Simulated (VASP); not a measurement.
# Cu (Im-3m) in VASP: a series of runs

Runs on Cu. Level: PBEsol. Tasks: single point.

Program: VASP 6.6.1. These are calculated values, not measurements. Logs are shortened: lines on timing, memory, paths and dates and some standing lists are left out, and cuts for length are marked.

**1. The cell of the first run**

Symmetry: Im-3m, No. 229, cubic system. Conventional cell: a = 2.487 Å, b = 2.487 Å, c = 2.487 Å, α = 90.00°, β = 90.00°, γ = 90.00°. Cu (site symmetry m-3m) has 14 Cu at 2.15 to 2.49 Å within 2.8 Å.

This isn't the form of Cu at room conditions, which is fcc.

**2. Single point, PBEsol**

Contents of INCAR:

```
PREC = Accurate
ENCUT = 600
EDIFF = 1E-6
ISMEAR = -1
SIGMA = 0.05
LREAL = False
LASPH = True
NELM = 120
ALGO = Normal
ISIF = 2
LWAVE = False
LCHARG = True
GGA = PS
LELF = True
LVHAR = True
NBANDS = 12
GGA_COMPAT = False
```

Contents of KPOINTS:

```
Automatic mesh
0
Gamma
  22 22 22
```

Contents of POSCAR:

```
Cu
1.0
   -1.2433060835      1.2433060835      1.2433060835
    1.2433060835     -1.2433060835      1.2433060835
    1.2433060835      1.2433060835     -1.2433060835
Cu
1
Direct
    0.0000000000      0.0000000000      0.0000000000
```

Potentials or basis: VASP PAW PBE potentials, release 64 (Cu).

Command:

```
$ cat potpaw_PBE.64/Cu/POTCAR > POTCAR
$ mpirun -np 1 vasp_std > vasp.out
```

OUTCAR:

```text
PREC = Accurate
   ENCUT = 600
   EDIFF = 1E-6
   ISMEAR = -1
   LREAL = False
   LASPH = True
   NELM = 120
   ISIF = 2
   GGA = PS

 ion  position               nearest neighbor table
   1  0.000  0.000  0.000-

  LATTYP: Found a body centered cubic cell.
 ALAT       =     2.4866121670

  Lattice vectors:

 A1 = (  -1.2433060835,   1.2433060835,   1.2433060835)
 A2 = (   1.2433060835,  -1.2433060835,   1.2433060835)
 A3 = (   1.2433060835,   1.2433060835,  -1.2433060835)

Analysis of symmetry for initial positions (statically):
=====================================================================
 Subroutine PRICEL returns:
 Original cell was already a primitive cell.

 Routine SETGRP: Setting up the symmetry group for a
 body centered cubic supercell.

 Subroutine GETGRP returns: Found 48 space group operations
 (whereof 48 operations were pure point group operations)
 out of a pool of 48 trial point group operations.

The static configuration has the point symmetry O_h .

Analysis of symmetry for dynamics (positions and initial velocities):
=====================================================================
 Subroutine PRICEL returns:
 Original cell was already a primitive cell.

 Routine SETGRP: Setting up the symmetry group for a
 body centered cubic supercell.

 Subroutine GETGRP returns: Found 48 space group operations
 (whereof 48 operations were pure point group operations)
 out of a pool of 48 trial point group operations.

The dynamic configuration has the point symmetry O_h .

 Subroutine INISYM returns: Found 48 space group operations
 (whereof 48 operations are pure point group operations),
 and found     1 'primitive' translations

----------------------------------------------------------------------------------------

                                     Primitive cell

  volume of cell :       7.6877

  direct lattice vectors                    reciprocal lattice vectors
    -1.243306084  1.243306084  1.243306084     0.000000000  0.402153586  0.402153586
     1.243306084 -1.243306084  1.243306084     0.402153586  0.000000000  0.402153586
     1.243306084  1.243306084 -1.243306084     0.402153586  0.402153586  0.000000000

  length of vectors
     2.153469306  2.153469306  2.153469306     0.568731056  0.568731056  0.568731056

  position of ions in fractional coordinates (direct lattice)
     0.000000000  0.000000000  0.000000000

  ion indices of the primitive-cell ions
   primitive index   ion index
                 1           1

----------------------------------------------------------------------------------------

 KPOINTS: Automatic mesh

Automatic generation of k-mesh.
 Grid dimensions read from file:
 generate k-points for:   22   22   22

 Generating k-lattice:

  Cartesian coordinates                     Fractional coordinates (reciprocal lattice)
     0.000000000  0.018279708  0.018279708     0.045454545  0.000000000  0.000000000
     0.018279708  0.000000000  0.018279708     0.000000000  0.045454545  0.000000000
     0.018279708  0.018279708  0.000000000     0.000000000  0.000000000  0.045454545

  Length of vectors
     0.025851412  0.025851412  0.025851412

  Shift w.r.t. Gamma in fractional coordinates (k-lattice)
     0.000000000  0.000000000  0.000000000

 Subroutine IBZKPT returns following result:
 ===========================================

 Found    328 irreducible k-points:

 Following reciprocal coordinates:
            Coordinates               Weight
  0.000000  0.000000  0.000000      1.000000
  0.045455  0.000000  0.000000     12.000000
  0.090909  0.000000  0.000000     12.000000
  0.136364  0.000000  0.000000     12.000000
  0.181818  0.000000  0.000000     12.000000
  0.227273  0.000000  0.000000     12.000000
[... 16 lines left out ...]
  0.090909  0.090909  0.000000     24.000000
  0.136364  0.090909 -0.000000     48.000000
 [... further k-points ...]
   k-points           NKPTS =    328   k-points in BZ     NKDIM =    328   number of bands    NBANDS=     12
   number of dos      NEDOS =    301   number of ions     NIONS =      1
   total plane-waves  NPLWV =   5832
   dimension x,y,z NGX =    18 NGY =   18 NGZ =   18
   dimension x,y,z NGXF=    36 NGYF=   36 NGZF=   36
   ions per type =               1
   NGX,Y,Z   is equivalent  to a cutoff of  13.90, 13.90, 13.90 a.u.
   NGXF,Y,Z  is equivalent  to a cutoff of  27.79, 27.79, 27.79 a.u.
 SYSTEM =  unknown system
   PREC   = accura    normal or accurate (medium, high low for compatibility)
   ISTART =      0    job   : 0-new  1-cont  2-samecut
   ICHARG =      2    charge: 1-file 2-atom 10-const
   ISPIN  =      1    spin polarized calculation?
   LNONCOLLINEAR =      F non collinear calculations
   LSORBIT =      F    spin-orbit coupling
   LASPH  =      T    aspherical Exc in radial PAW
   ENCUT  =  600.0 eV  44.10 Ry    6.64 a.u.   4.30  4.30  4.30*2*pi/ulx,y,z
   NELM   =    120;   NELMIN=  2; NELMDL= -5     # of ELM steps
   EDIFF  = 0.1E-05   stopping-criterion for ELM
   LREAL  =      F    real-space projection
   EDIFFG = 0.1E-04   stopping-criterion for IOM
   NSW    =      0    number of steps for IOM
   IBRION =     -1    ionic relax: 0-MD 1-quasi-New 2-CG
   NFREE  =      0    steps in history (QN), initial steepest desc. (CG)
   ISIF   =      2    stress and relaxation
   ISYM   =      2    0-nonsym 1-usesym 2-fastsym
   POTIM  = 0.5000    time-step for ionic-motion
   TEBEG  =    0.0;   TEEND  =   0.0 temperature during run
   PSTRESS=    0.0 pullay stress
   NELECT =      11.0000    total number of electrons
   NUPDOWN=      -1.0000    fix difference up-down
   EMIN   =  10.00;   EMAX   =-10.00  energy-range for DOS
   EFERMI =   0.00;   METHOD = LEGACY
   ISMEAR =    -1;   SIGMA  =   0.05  broadening in eV -4-tet -1-fermi 0-gaus
   EFERMI_NEDOS =   21; number of points for ismear=-14 and -15
   IALGO  =     38    algorithm
   IMIX   =      4    mixing-type and parameters
     AMIX     =   0.40;   BMIX     =  1.00
     AMIX_MAG =   1.60;   BMIX_MAG =  1.00
  volume/ion in A,a.u.               =       7.69        51.88
  Fermi-wavevector in a.u.,A,eV,Ry     =   1.844765  3.486100 46.302764  3.403157
  Thomas-Fermi vector in A             =   2.896172
   LORBIT       =      0    0 simple, 1 ext, 2 COOP (PROOUT), +10 PAW based schemes
   GGA     = PS    functional components
   LHFCALC =     F    Hartree Fock is set to
   AEXX    =    0.0000 exact exchange contribution
   IVDW    =     0    specifies the selected vdW correction
   LEPSILON=     F    determine dielectric tensor
   LRPA    =     F    only Hartree local field effects (RPA)
 non-spin polarized calculation
  energy-cutoff  :      600.00
  volume of cell :        7.69
 maximum number of plane-waves:       268
 NGX is ok and might be reduce to    18

 number of electron      11.0000014 magnetization

 Free energy of the ion-electron system (eV)
  ---------------------------------------------------
  ext. energy  EPLUGINS =         0.00000000
  ---------------------------------------------------
  free energy    TOTEN  =        -2.92252115 eV

  energy without entropy =       -2.92064450  energy(sigma->0) =       -2.92158283

 E-fermi :  14.3516     XC(G=0): -15.6287

 val. band max:       14.3125060837   @ k =   0.3182   0.0909   0.0909
 cond. band min:      14.3672561462   @ k =   0.3636   0.1364   0.0000
 fundamental gap:      0.0547500625
 Fermi energy:        14.3515839963

 k-point     1 :       0.0000    0.0000    0.0000
  band No.  band energies     occupation
      1       0.9286      2.00000
      2       9.2193      2.00000
      3       9.2193      2.00000
      4       9.2193      2.00000
      5      11.1238      2.00000
      6      11.1238      2.00000
      7      43.1701      0.00000
      8      43.1701      0.00000
      9      43.1701      0.00000
     10      50.3646      0.00000
     11      50.3646      0.00000
     12      53.3078      0.00000

 k-point     2 :       0.0455    0.0000    0.0000
  band No.  band energies     occupation
      1       1.0385      2.00000
      2       9.1889      2.00000
      3       9.2166      2.00000
      4       9.2769      2.00000
      5      11.0918      2.00000
      6      11.1261      2.00000
      7      42.4803      0.00000
      8      43.0392      0.00000
      9      43.1064      0.00000
     10      49.8690      0.00000
     11      50.7587      0.00000
     12      51.6417      0.00000

 k-point     3 :       0.0909    0.0000    0.0000
  band No.  band energies     occupation
      1       1.3642      2.00000
      2       9.1007      2.00000
      3       9.2033      2.00000
      4       9.4468      2.00000
      5      11.0085      2.00000
      6      11.1334      2.00000
      7      40.7572      0.00000
      8      42.5769      0.00000
      9      42.9360      0.00000
     10      49.2246      0.00000
     11      49.5633      0.00000
     12      50.0514      0.00000

 k-point     4 :       0.1364    0.0000    0.0000
  band No.  band energies     occupation
      1       1.8924      2.00000
      2       8.9634      2.00000
      3       9.1671      2.00000
      4       9.7204      2.00000
      5      10.9085      2.00000
      6      11.1468      2.00000
      7      38.4798      0.00000
      8      41.7137      0.00000
      9      42.7045      0.00000
     10      47.5408      0.00000
     11      48.8659      0.00000
     12      49.1330      0.00000

 k-point     5 :       0.1818    0.0000    0.0000
  band No.  band energies     occupation
      1       2.5964      2.00000
      2       8.7900      2.00000
      3       9.1023      2.00000
      4      10.0831      2.00000
      5      10.8348      2.00000
      6      11.1674      2.00000
      7      35.9300      0.00000
      8      40.5647      0.00000
      9      42.4562      0.00000
     10      45.6127      0.00000
     11      48.0105      0.00000
     12      49.6604      0.00000
[... 228 lines left out ...]
      1       5.8608      2.00000
      2       7.8933      2.00000
      3      10.7846      2.00000
      4      11.1123      2.00000
      5      11.6354      2.00000
      6      12.7698      2.00000
      7      22.7260      0.00000
      8      34.8966      0.00000
      9      37.7723      0.00000
     10      42.1976      0.00000
     11      47.6048      0.00000
     12      54.8138      0.00000

 k-point    22 :       0.4545    0.0455    0.0000
  band No.  band energies     occupation
      1       5.8927      2.00000
      2       7.8419      2.00000
      3      11.0410      2.00000
      4      11.1228      2.00000
      5      11.9119      2.00000
      6      13.1634      2.00000
      7      21.5856      0.00000
      8      34.6470      0.00000
      9      37.4196      0.00000
     10      42.1447      0.00000
     11      47.6378      0.00000
     12      54.8563      0.00000

 k-point    23 :       0.0909    0.0909    0.0000
  band No.  band energies     occupation
      1       2.2019      2.00000
      2       8.9518      2.00000
      3       9.0385      2.00000
      4       9.9212      2.00000
      5      10.8318      2.00000
      6      11.1841      2.00000
      7      38.0348      0.00000
      8      39.6040      0.00000
      9      43.6493      0.00000
     10      45.5064      0.00000
     11      48.7180      0.00000
     12      50.9105      0.00000

 k-point    24 :       0.1364    0.0909   -0.0000
  band No.  band energies     occupation
      1       2.8930      2.00000
      2       8.7969      2.00000
      3       8.9356      2.00000
      4      10.3068      2.00000
      5      10.7509      2.00000
      6      11.2290      2.00000
      7      35.9031      0.00000
      8      38.1271      0.00000
      9      43.4618      0.00000
     10      43.9648      0.00000
     11      48.8843      0.00000
     12      50.7714      0.00000

 [... further k-points ...]

------------------------ aborting loop because EDIFF is reached ----------------------------------------

  FORCE on cell =-STRESS in cart. coord.  units (eV):
  Direction    XX          YY          ZZ          XY          YZ          ZX
  --------------------------------------------------------------------------------------
  -------------------------------------------------------------------------------------
  Total        8.2203544      8.2203544      8.2203544     -0.0000000     -0.0000000     -0.0000000
  in kB     1713.1956308   1713.1956308   1713.1956308     -0.0000000     -0.0000000     -0.0000000
  external PRESSURE =    1713.1956308 kB  Pullay stress =       0.0000000 kB

 VOLUME and BASIS-vectors are now :
 -----------------------------------------------------------------------------
  energy-cutoff  :      600.00
  volume of cell :        7.69
      direct lattice vectors                 reciprocal lattice vectors
    -1.243306084  1.243306084  1.243306084     0.000000000  0.402153586  0.402153586
     1.243306084 -1.243306084  1.243306084     0.402153586  0.000000000  0.402153586
     1.243306084  1.243306084 -1.243306084     0.402153586  0.402153586  0.000000000

 POSITION                                       TOTAL-FORCE (eV/Angst)
 -----------------------------------------------------------------------------------
      0.00000      0.00000      0.00000         0.000000      0.000000     -0.000000
 -----------------------------------------------------------------------------------
    total drift:                                0.000000      0.000000     -0.000000

  FREE ENERGIE OF THE ION-ELECTRON SYSTEM (eV)
  ---------------------------------------------------
  free  energy   TOTEN  =        -2.9225211524 eV

  energy  without entropy=       -2.9206444984  energy(sigma->0) =       -2.92158283
```

Wall time 46 s (1 thread of Intel Xeon 8481C, shared host); peak memory 0.15 GiB.

Results:

| Property | Result |
| --- | --- |
| Free energy | -2.9225 eV |
| Pressure | 171.3 GPa |
| Band gap on the k mesh | zero (an odd number of electrons rules out a gap without spin polarisation) |

Caveat: the cell stands under pressure; the PAW data sets were made with another functional, which shifts forces and pressure a little.

(Continued in part 2 of 2.)

The gap in the log of VASP goes by the Fermi energy; the results here count the filled bands.